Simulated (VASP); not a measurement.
# FeSi (P2_13) in VASP: a series of runs, part 2 of 2

VASP 6.6.1. The steps go on from the part before.

### Step 3. Relaxation of cell and atoms, PBEsol

This run uses another cell than the first one, of 11.00 Å³/atom.

Input file INCAR:

```
PREC = Accurate ; ENCUT = 600
EDIFF = 1E-7 ; ISMEAR = 0
SIGMA = 0.01 ; LREAL = False
LASPH = True ; NELM = 100
ALGO = Normal ; ISIF = 3
LWAVE = False ; LCHARG = False
GGA = PS ; IBRION = 2
NSW = 70 ; EDIFFG = -0.005
```

Input file KPOINTS:

```
regular mesh
0
Gamma
  8 8 8
```

Input file POSCAR:

```
FeSi
1.0
    4.4479696592      0.0000000000      0.0000000000
    0.0000000000      4.4479696592      0.0000000000
    0.0000000000      0.0000000000      4.4479696592
Fe Si
4 4
Direct
    0.1359900669      0.1359900669      0.1359900669
    0.3640099331      0.8640099331      0.6359900669
    0.6359900669      0.3640099331      0.8640099331
    0.8640099331      0.6359900669      0.3640099331
    0.8407102842      0.8407102842      0.8407102842
    0.6592897158      0.1592897158      0.3407102842
    0.3407102842      0.6592897158      0.1592897158
    0.1592897158      0.3407102842      0.6592897158
```

Potentials or basis: VASP PAW PBE potentials, release 64 (Fe, Si).

Started as:

```
$ cat potpaw_PBE.64/Fe/POTCAR potpaw_PBE.64/Si/POTCAR > POTCAR
$ mpirun -np 1 vasp_std > vasp.out
```

OUTCAR:

```text
PREC = Accurate
   ENCUT = 600
   EDIFF = 1E-7
   ISMEAR = 0
   LREAL = False
   LASPH = True
   NELM = 100
   ISIF = 3
   GGA = PS
   IBRION = 2
   NSW = 70
   EDIFFG = -0.005

 ion  position               nearest neighbor table
   1  0.136  0.136  0.136-   5 2.27   6 2.31   7 2.31   8 2.31   8 2.50   7 2.50   6 2.50   3 2.73
                             4 2.73   2 2.73   2 2.73   4 2.73   3 2.73
   2  0.364  0.864  0.636-   6 2.27   5 2.31   7 2.31   8 2.31   7 2.50   8 2.50   5 2.50   1 2.73
                             1 2.73   3 2.73   3 2.73   4 2.73   4 2.73
   3  0.636  0.364  0.864-   7 2.27   6 2.31   5 2.31   8 2.31   6 2.50   8 2.50   5 2.50   1 2.73
                             4 2.73   2 2.73   2 2.73   4 2.73   1 2.73
   4  0.864  0.636  0.364-   8 2.27   6 2.31   7 2.31   5 2.31   5 2.50   6 2.50   7 2.50   1 2.73
                             3 2.73   2 2.73   1 2.73   2 2.73   3 2.73
   5  0.841  0.841  0.841-   1 2.27   2 2.31   3 2.31   4 2.31   4 2.50   3 2.50   2 2.50   6 2.76
                             7 2.76   8 2.76   6 2.76   8 2.76   7 2.76
   6  0.659  0.159  0.341-   2 2.27   1 2.31   3 2.31   4 2.31   3 2.50   4 2.50   1 2.50   8 2.76
                             5 2.76   5 2.76   7 2.76   7 2.76   8 2.76
   7  0.341  0.659  0.159-   3 2.27   2 2.31   1 2.31   4 2.31   2 2.50   4 2.50   1 2.50   8 2.76
                             5 2.76   8 2.76   6 2.76   6 2.76   5 2.76
   8  0.159  0.341  0.659-   4 2.27   2 2.31   3 2.31   1 2.31   1 2.50   2 2.50   3 2.50   7 2.76
                             5 2.76   7 2.76   5 2.76   6 2.76   6 2.76

  LATTYP: Found a simple cubic cell.
 ALAT       =     4.4479696592

  Lattice vectors:

 A1 = (   4.4479696592,   0.0000000000,   0.0000000000)
 A2 = (   0.0000000000,   4.4479696592,   0.0000000000)
 A3 = (   0.0000000000,   0.0000000000,   4.4479696592)

Analysis of symmetry for initial positions (statically):
=====================================================================
 Subroutine PRICEL returns:
 Original cell was already a primitive cell.

 Routine SETGRP: Setting up the symmetry group for a
 simple cubic supercell.

 Subroutine GETGRP returns: Found 12 space group operations
 (whereof  3 operations were pure point group operations)
 out of a pool of 48 trial point group operations.

The static configuration has the point symmetry C_3 .
 The point group associated with its full space group is T   .

Analysis of symmetry for dynamics (positions and initial velocities):
=====================================================================
 Subroutine PRICEL returns:
[... 134 lines left out ...]
   NUPDOWN=      -1.0000    fix difference up-down
   EMIN   =  10.00;   EMAX   =-10.00  energy-range for DOS
   EFERMI =   0.00;   METHOD = LEGACY
   ISMEAR =     0;   SIGMA  =   0.01  broadening in eV -4-tet -1-fermi 0-gaus
   EFERMI_NEDOS =   21; number of points for ismear=-14 and -15
   IALGO  =     38    algorithm
   IMIX   =      4    mixing-type and parameters
     AMIX     =   0.40;   BMIX     =  1.00
     AMIX_MAG =   1.60;   BMIX_MAG =  1.00
  volume/ion in A,a.u.               =      11.00        74.23
  Fermi-wavevector in a.u.,A,eV,Ry     =   1.337602  2.527700 24.343243  1.789178
  Thomas-Fermi vector in A             =   2.466137
   LORBIT       =      0    0 simple, 1 ext, 2 COOP (PROOUT), +10 PAW based schemes
   GGA     = PS    functional components
   LHFCALC =     F    Hartree Fock is set to
   AEXX    =    0.0000 exact exchange contribution
   IVDW    =     0    specifies the selected vdW correction
   LEPSILON=     F    determine dielectric tensor
   LRPA    =     F    only Hartree local field effects (RPA)
 conjugate gradient relaxation of ions
 non-spin polarized calculation
 Gauss-broadening in eV      SIGMA  =   0.01
  energy-cutoff  :      600.00
  volume of cell :       88.00
 maximum number of plane-waves:      3016
   NGX = 17   NGY = 17   NGZ = 17

--------------------------------------- Ionic step        1  -------------------------------------------

 number of electron      48.0000013 magnetization

 Free energy of the ion-electron system (eV)
  ---------------------------------------------------
  ext. energy  EPLUGINS =         0.00000000
  ---------------------------------------------------
  free energy    TOTEN  =       -63.77224610 eV

  energy without entropy =      -63.77224610  energy(sigma->0) =      -63.77224610

 E-fermi :   9.7093     XC(G=0): -12.8989

 val. band max:        9.6199137668   @ k =   0.2500   0.1250   0.1250
 cond. band min:       9.7603960785   @ k =   0.2500   0.2500   0.0000
 fundamental gap:      0.1404823117
 Fermi energy:         9.7093373493

 k-point     1 :       0.0000    0.0000    0.0000
  band No.  band energies     occupation
      1      -3.6210      2.00000
      2       1.7437      2.00000
      3       1.7437      2.00000
      4       1.7437      2.00000
      5       4.5550      2.00000
      6       4.5550      2.00000
[... 1094 lines left out ...]
--------------------------------------- Ionic step        9  -------------------------------------------

 number of electron      48.0000006 magnetization

 Free energy of the ion-electron system (eV)
  ---------------------------------------------------
  ext. energy  EPLUGINS =         0.00000000
  ---------------------------------------------------
  free energy    TOTEN  =       -63.82242203 eV

  energy without entropy =      -63.82242203  energy(sigma->0) =      -63.82242203

 E-fermi :  10.0864     XC(G=0): -13.0409

 val. band max:        9.9922528687   @ k =   0.2500   0.1250   0.1250
 cond. band min:      10.1317267028   @ k =   0.3750   0.1250   0.1250
 fundamental gap:      0.1394738342
 Fermi energy:        10.0864385013

 k-point     1 :       0.0000    0.0000    0.0000
  band No.  band energies     occupation
      1      -3.4783      2.00000
      2       1.9818      2.00000
      3       1.9818      2.00000
      4       1.9818      2.00000
      5       4.8042      2.00000
      6       4.8042      2.00000
[... 794 lines left out ...]
  FREE ENERGIE OF THE ION-ELECTRON SYSTEM (eV)
  ---------------------------------------------------
  free  energy   TOTEN  =       -63.8224220295 eV

  energy  without entropy=      -63.8224220295  energy(sigma->0) =      -63.82242203

 reached required accuracy - stopping structural energy minimisation
```

OSZICAR:

```text
N       E                     dE             d eps       ncg     rms          rms(c)
DAV:   1     0.373091423037E+03    0.37309E+03   -0.22010E+04  2610   0.205E+03
DAV:   2    -0.295328841557E+02   -0.40262E+03   -0.39133E+03  2610   0.441E+02
[... 78 lines left out ...]
       N       E                     dE             d eps       ncg     rms          rms(c)
DAV:   1    -0.638228512198E+02   -0.50316E-03   -0.92686E-03  2641   0.129E+00    0.197E-01
DAV:   2    -0.638230127850E+02   -0.16157E-03   -0.10811E-02  3905   0.127E+00    0.190E-01
DAV:   3    -0.638224339790E+02    0.57881E-03   -0.41663E-03  3905   0.774E-01    0.384E-02
DAV:   4    -0.638224221888E+02    0.11790E-04   -0.90578E-05  3460   0.880E-02    0.782E-03
DAV:   5    -0.638224219754E+02    0.21342E-06   -0.28908E-06  4038   0.145E-02    0.530E-03
DAV:   6    -0.638224220295E+02   -0.54131E-07   -0.22354E-07  1922   0.481E-03
   9 F= -.63822422E+02 E0= -.63822422E+02  d E =-.127464E-04
```

Wall time 7.2 min (1 thread of Intel Xeon Platinum 8488C (Sapphire Rapids), shared host); peak memory 0.27 GiB.

What came out:

```
Free energy                           : -63.8224 eV
Relaxed volume                        : 10.69 Å³/atom
Relaxed cell                          : a = 4.406 Å, b = 4.406 Å, c = 4.406 Å, α = 90.00°, β = 90.00°, γ = 90.00°
Space group after relaxing (to 0.1 Å) : P2_13 (No. 198)
Energy gained by relaxing             : 6.3 meV/atom
Ionic steps                           : 9
Pressure after relaxing               : 0.0 GPa
Largest force after relaxing          : 0.004 eV/Å
Band gap on the k mesh                : 0.14 eV (least direct gap 0.16 eV)
```

Forces on the atoms (eV/Å):
```
Fe  -0.001 -0.001 -0.001
Fe   0.001  0.001 -0.001
Fe  -0.001  0.001  0.001
Fe   0.001 -0.001  0.001
Si   0.002  0.002  0.002
Si  -0.002 -0.002  0.002
Si   0.002 -0.002 -0.002
Si  -0.002  0.002 -0.002
```

The path:
```tsv
step	energy change (eV)	largest force (eV/Å)	pressure (GPa)	volume (Å³)
1	0.0000	0.0280	-6.37	88.00
2	0.0478	0.2858	10.15	82.54
3	-0.0477	0.1138	-0.06	85.68
4	-0.0477	0.1162	0.08	85.64
5	-0.0496	0.0568	0.11	85.57
6	-0.0502	0.0071	0.13	85.51
7	-0.0502	0.0066	0.14	85.51
8	-0.0501	0.0048	-0.27	85.63
9	-0.0502	0.0041	-0.03	85.55
```

Final structure:
```
Fe Si
1.0
     4.40623    0.00000    0.00000
     0.00000    4.40623    0.00000
     0.00000    0.00000    4.40623
Fe Si
4 4
Cartesian
  0.6048 0.6048 0.6048
  1.5983 3.8014 2.8079
  2.8079 1.5983 3.8014
  3.8014 2.8079 1.5983
  3.7058 3.7058 3.7058
  2.9036 0.7005 1.5026
  1.5026 2.9036 0.7005
  0.7005 1.5026 2.9036
```

Caveat: the PAW data sets were made with another functional, which shifts forces and pressure a little.
